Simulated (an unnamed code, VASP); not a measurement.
**One calculation of Y2Ge3, two programs**

```
Y Ge
1.0
     4.39243    0.00000    0.00000
    -2.19621    3.80395    0.00000
     0.00000    0.00000    7.10729
Y Ge
2 3
Direct
  0.00000 0.00000 0.27007
  0.00000 0.00000 0.72993
  0.66667 0.33333 0.00000
  0.66667 0.33333 0.50000
  0.33333 0.66667 0.00000
```

Alike in both runs: task relaxation of cell and atoms; functional r2SCAN; dispersion D3(BJ); k mesh 7 × 7 × 4; occupations fermi-dirac, width 0.05 eV; no spin polarisation.

```csv
,VASP,unnamed code
version,VASP 6.6.1,unnamed code
potentials or method,"VASP PAW PBE potentials, release 64 (Y_sv, Ge_d)",unnamed-code PAW
plane-wave cutoff (eV),550,500
valence electrons in the cell,64,64
```

The unnamed code gave:

```
gap on the k mesh at the Fermi level, each at its own relaxed structure (eV)  : none
relaxed volume (Å³/atom)                                                      : 23.15
relaxed length of the cell vector where the two differ most in proportion (Å) : 7.094
```

Q: Estimate VASP's values.

A: gap on the k mesh at the Fermi level, each at its own relaxed structure (eV): none; relaxed volume (Å³/atom): 23.15; relaxed length of the cell vector where the two differ most in proportion (Å): 7.085.

VASP's potentials were made for PBE, not for r2SCAN. A gap of «none» marks a metal or a gap that the smearing closes.

Noted on the unnamed code's run: the plane-wave basis is chosen anew once the cell has moved, so the energies of steps on either side of that aren't comparable.

Cost of the runs:

- unnamed code: 47 s of wall time on 2 threads of an Intel Xeon Platinum 8488C (Sapphire Rapids), started by `dft run input.yaml --threads 2 --pin off --max-ram 5632MiB --backend cpu --events-out ev --progress --plain --runs-dir out`.

Each run was timed once on a host shared with other jobs, which can slow it. The unnamed code's time covers its whole relaxation, of 7 steps. The unnamed code was a development build. These times show the scale of the cost.
